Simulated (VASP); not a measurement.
# Si2MoN4 in VASP: single point with LDA

Aim: the single point of Si2MoN4 with LDA.

Program: VASP 6.6.1. These are calculated values, not measurements. Logs are shortened: lines on timing, memory, paths and dates and some standing lists are left out, and cuts for length are marked.

## Step 1: The cell of the first run

The cell holds a slab with vacuum, 7 atoms: a = 2.874 Å, b = 2.874 Å, c = 28.300 Å, α = 90.00°, β = 90.00°, γ = 120.00°.

## Step 2: Single point, LDA

INCAR reads:

```
SYSTEM = Si2MoN4
  PREC = Accurate
  ENCUT = 520
  EDIFF = 1E-6
  ISMEAR = 0
  SIGMA = 0.04
  LREAL = .FALSE.
  LASPH = .TRUE.
  NELM = 120
  ALGO = Normal
  ISIF = 2
  LWAVE = .FALSE.
  LCHARG = .FALSE.
  LDIPOL = .TRUE.
  IDIPOL = 3
  DIPOL = 0.5 0.5 0.646
  GGA = CA
  NBANDS = 30
  GGA_COMPAT = .FALSE.
  NELMDL = -8
```

KPOINTS reads:

```
regular mesh
0
G
  15 15 1
  0 0 0
```

POSCAR reads:

```
Si2MoN4
1.0
    2.8737706505      0.0000000000      0.0000000000
   -1.4368853252      2.4887583880      0.0000000000
    0.0000000000      0.0000000000     28.2998674254
N Si Mo
4 2 1
Direct
    0.3333333333      0.6666666667      0.5240773018
    1.0000000000      0.0000000000      0.6026792461
    1.0000000000      0.0000000000      0.6895233399
    0.3333333333      0.6666666667      0.7681466122
    1.0000000000      0.0000000000      0.5416660549
    1.0000000000      0.0000000000      0.7506453445
    0.6666666667      0.3333333333      0.6461212567
```

Potentials or basis: VASP PAW LDA potentials, release 64 (N, Si, Mo_sv).

The run is started by

```console
$ cat potpaw_LDA.64/N/POTCAR potpaw_LDA.64/Si/POTCAR potpaw_LDA.64/Mo_sv/POTCAR > POTCAR
$ mpirun -np 1 vasp_std > vasp.out
```

OUTCAR:

```text
SYSTEM = Si2MoN4
   PREC = Accurate
   ENCUT = 520
   EDIFF = 1E-6
   ISMEAR = 0
   LREAL = .FALSE.
   LASPH = .TRUE.
   NELM = 120
   ISIF = 2
   GGA = CA
   NELMDL = -8

 ion  position               nearest neighbor table
   1  0.333  0.667  0.524-   5 1.73   5 1.73   5 1.73
   2  0.000  0.000  0.603-   5 1.73   7 2.07   7 2.07   7 2.07
   3  0.000  0.000  0.690-   6 1.73   7 2.06   7 2.06   7 2.06
   4  0.333  0.667  0.768-   6 1.73   6 1.73   6 1.73
   5  0.000  0.000  0.542-   2 1.73   1 1.73   1 1.73   1 1.73
   6  0.000  0.000  0.751-   3 1.73   4 1.73   4 1.73   4 1.73
   7  0.667  0.333  0.646-   3 2.06   3 2.06   3 2.06   2 2.07   2 2.07   2 2.07

  LATTYP: Found a hexagonal cell.
 ALAT       =     2.8737706505
 C/A-ratio  =     9.8476429984

  Lattice vectors:

 A1 = (   2.8737706505,   0.0000000000,   0.0000000000)
 A2 = (  -1.4368853252,   2.4887583880,   0.0000000000)
 A3 = (   0.0000000000,   0.0000000000,  28.2998674254)

Analysis of symmetry for initial positions (statically):
=====================================================================
 Subroutine PRICEL returns:
 Original cell was already a primitive cell.

 Routine SETGRP: Setting up the symmetry group for a
 hexagonal supercell.

 Subroutine GETGRP returns: Found  6 space group operations
 (whereof  6 operations were pure point group operations)
 out of a pool of 24 trial point group operations.

The static configuration has the point symmetry C_3v.

Analysis of symmetry for dynamics (positions and initial velocities):
=====================================================================
 Subroutine PRICEL returns:
 Original cell was already a primitive cell.

 Routine SETGRP: Setting up the symmetry group for a
 hexagonal supercell.

 Subroutine GETGRP returns: Found  6 space group operations
 (whereof  6 operations were pure point group operations)
 out of a pool of 24 trial point group operations.

The dynamic configuration has the point symmetry C_3v.

 Subroutine INISYM returns: Found  6 space group operations
 (whereof  6 operations are pure point group operations),
 and found     1 'primitive' translations

----------------------------------------------------------------------------------------

                                     Primitive cell

  volume of cell :     202.4041

  direct lattice vectors                    reciprocal lattice vectors
     2.873770651  0.000000000  0.000000000     0.347974881  0.200903391  0.000000000
[... 107 lines left out ...]
   NELECT =      42.0000    total number of electrons
   NUPDOWN=      -1.0000    fix difference up-down
   EMIN   =  10.00;   EMAX   =-10.00  energy-range for DOS
   EFERMI =   0.00;   METHOD = LEGACY
   ISMEAR =     0;   SIGMA  =   0.04  broadening in eV -4-tet -1-fermi 0-gaus
   EFERMI_NEDOS =   21; number of points for ismear=-14 and -15
   IALGO  =     38    algorithm
   IMIX   =      4    mixing-type and parameters
     AMIX     =   0.40;   BMIX     =  1.00
     AMIX_MAG =   1.60;   BMIX_MAG =  1.00
  volume/ion in A,a.u.               =      28.91       195.13
  Fermi-wavevector in a.u.,A,eV,Ry     =   0.969211  1.831543 12.780895  0.939369
  Thomas-Fermi vector in A             =   2.099244
   LORBIT       =      0    0 simple, 1 ext, 2 COOP (PROOUT), +10 PAW based schemes
   GGA     = CA    functional components
   LHFCALC =     F    Hartree Fock is set to
   AEXX    =    0.0000 exact exchange contribution
   IVDW    =     0    specifies the selected vdW correction
   LEPSILON=     F    determine dielectric tensor
   LRPA    =     F    only Hartree local field effects (RPA)
 non-spin polarized calculation
 Gauss-broadening in eV      SIGMA  =   0.04
  energy-cutoff  :      520.00
  volume of cell :      202.40
 maximum number of plane-waves:      5517
 NGX is ok and might be reduce to    24
   NGX = 11   NGY = 11   NGZ =105

 number of electron      41.9999997 magnetization

 dipolmoment           0.000000      0.000000     -0.001801 electrons x Angstroem

 Free energy of the ion-electron system (eV)
  ---------------------------------------------------
  ext. energy  EPLUGINS =         0.00000000
  ---------------------------------------------------
  free energy    TOTEN  =       -68.34975364 eV

  energy without entropy =      -68.34975364  energy(sigma->0) =      -68.34975364

 E-fermi :  -0.3486     XC(G=0):  -4.5404

 val. band max:       -0.5678484741   @ k =   0.0000   0.0000   0.0000
 cond. band min:       1.1925060514   @ k =   0.3333   0.3333   0.0000
 fundamental gap:      1.7603545255
 Fermi energy:        -0.3486199597

 k-point     1 :       0.0000    0.0000    0.0000
  band No.  band energies     occupation
      1     -61.6026      2.00000
      2     -35.9536      2.00000
      3     -35.4734      2.00000
      4     -35.4734      2.00000
      5     -19.4812      2.00000
      6     -19.3644      2.00000
[... 781 lines left out ...]
     29       7.2288      0.00000
     30       7.5828      0.00000

 [... further k-points ...]

------------------------ aborting loop because EDIFF is reached ----------------------------------------

 vacuum level on the upper side and lower side of the slab       (xc-potential included)        -0.158        -0.113

  FORCE on cell =-STRESS in cart. coord.  units (eV):
  Direction    XX          YY          ZZ          XY          YZ          ZX
  --------------------------------------------------------------------------------------
  -------------------------------------------------------------------------------------
  Total        0.3464160      0.3464160      0.4073711      0.0000000     -0.0000000      0.0000000
  in kB        2.7421378      2.7421378      3.2246426      0.0000000     -0.0000000      0.0000000
  external PRESSURE =       2.9029727 kB  Pullay stress =       0.0000000 kB

 VOLUME and BASIS-vectors are now :
 -----------------------------------------------------------------------------
  energy-cutoff  :      520.00
  volume of cell :      202.40
      direct lattice vectors                 reciprocal lattice vectors
     2.873770651  0.000000000  0.000000000     0.347974881  0.200903391  0.000000000
    -1.436885325  2.488758388  0.000000000     0.000000000  0.401806782  0.000000000
     0.000000000  0.000000000 28.299867425     0.000000000  0.000000000  0.035335855

 POSITION                                       TOTAL-FORCE (eV/Angst)
 -----------------------------------------------------------------------------------
     -0.00000      1.65917     14.83132         0.000000     -0.000000      0.026878
      0.00000      0.00000     17.05574        -0.000000     -0.000000      0.023298
      0.00000      0.00000     19.51342        -0.000000     -0.000000      0.076608
     -0.00000      1.65917     21.73845         0.000000     -0.000000      0.011830
      0.00000      0.00000     15.32908        -0.000000     -0.000000     -0.137758
      0.00000      0.00000     21.24316        -0.000000     -0.000000      0.019948
      1.43689      0.82959     18.28515         0.000000      0.000000     -0.020805
 -----------------------------------------------------------------------------------
    total drift:                                0.000000     -0.000000     -0.000155

  FREE ENERGIE OF THE ION-ELECTRON SYSTEM (eV)
  ---------------------------------------------------
  free  energy   TOTEN  =       -68.3497536360 eV

  energy  without entropy=      -68.3497536360  energy(sigma->0) =      -68.34975364

 vacuum level on the upper side and lower side of the slab         4.844         4.890
```

It took 5.6 min on 1 thread of Intel Xeon 8481C, shared host; peak memory 0.36 GiB.

What came out:

| Quantity | Value |
| --- | --- |
| Free energy | -68.3498 eV |
| Largest force | 0.138 eV/Å |
| Band gap on the k mesh | 1.76 eV (least direct gap 2.15 eV) |

Forces on the atoms (eV/Å):
```
N    0.000  0.000  0.027
N    0.000  0.000  0.023
N    0.000  0.000  0.077
N    0.000  0.000  0.012
Si   0.000  0.000 -0.138
Si   0.000  0.000  0.020
Mo   0.000  0.000 -0.021
```
